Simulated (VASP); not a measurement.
A run of VASP 6.6.1 is set up as follows.

The input POSCAR:

```
GdN
1.0
   -2.4865793971     -2.4865793971      4.9731587942
   -4.9731587942     -2.4865793971      2.4865793971
   -2.4865793971     -4.9731587942      2.4865793971
Gd N
2 2
Direct
    0.0000000000      0.0000000000      0.0000000000
    0.5000000000      0.5000000000      0.5000000000
    1.2500000000     -0.7500000000     -0.7500000000
    1.7500000000     -0.2500000000     -0.2500000000
```

INCAR.step1

```
  ALGO = Normal
  EDIFF = 1E-4
  ENCUT = 520
  GGA = PE
  ISMEAR = 0
  ISPIN = 2
  LASPH = T
  LCHARG = F
  LMAXMIX = 6
  LREAL = F
  LWAVE = T
  MAGMOM = 7 7 0 0
  NBANDS = 35
  NELM = 150
  PREC = Accurate
  SIGMA = 0.05
```

Contents of INCAR.step2:

```
  ALGO = Normal
  EDIFF = 1E-6
  ENCUT = 520
  ISIF = 2
  ISMEAR = 0
  ISPIN = 2
  ISTART = 1
  LASPH = T
  LCHARG = F
  LMAXMIX = 6
  LMIXTAU = T
  LORBIT = 11
  LREAL = F
  LWAVE = F
  MAGMOM = 7 7 0 0
  METAGGA = R2SCAN
  NBANDS = 35
  NELM = 150
  PREC = Accurate
  SIGMA = 0.05
```

Contents of KPOINTS:

```
k-points
0
Gamma
  10 10 10
```

Potentials or basis: VASP PAW PBE potentials, release 64 (Gd, N).

The run is started by

```bash
$ cat potpaw_PBE.64/Gd/POTCAR potpaw_PBE.64/N/POTCAR > POTCAR
$ cp INCAR.step1 INCAR
$ mpirun -np 1 vasp_std > vasp.out
$ cp INCAR.step2 INCAR
$ mpirun -np 1 vasp_std > vasp.out
```

Problem. Predict the pressure.

Solution. 0.0 GPa.

Problem. What does it give for the band gap on the k mesh?

Solution. Zero (filled and empty bands overlap).

Problem. What does it give for the net moment?

Solution. 14.00 μB per cell.

Problem. What does it give for the site moments?

Solution. Gd +6.79; N -0.12 μB.

Caveat: the PAW data sets were made with another functional, which shifts forces and pressure a little; spin-orbit coupling is left out, which moves the levels of the heavy elements; semilocal functionals describe open f shells poorly, which spoils levels, moments and volumes. With open d or f shells a metallic result of r2SCAN can be an artefact of self-interaction; +U or a hybrid may open a gap.

The r2SCAN single point behind this (4 atoms in its input) took 3.9 h on one MPI rank of virtual AMD Turin. The host was shared, so the time is rough.
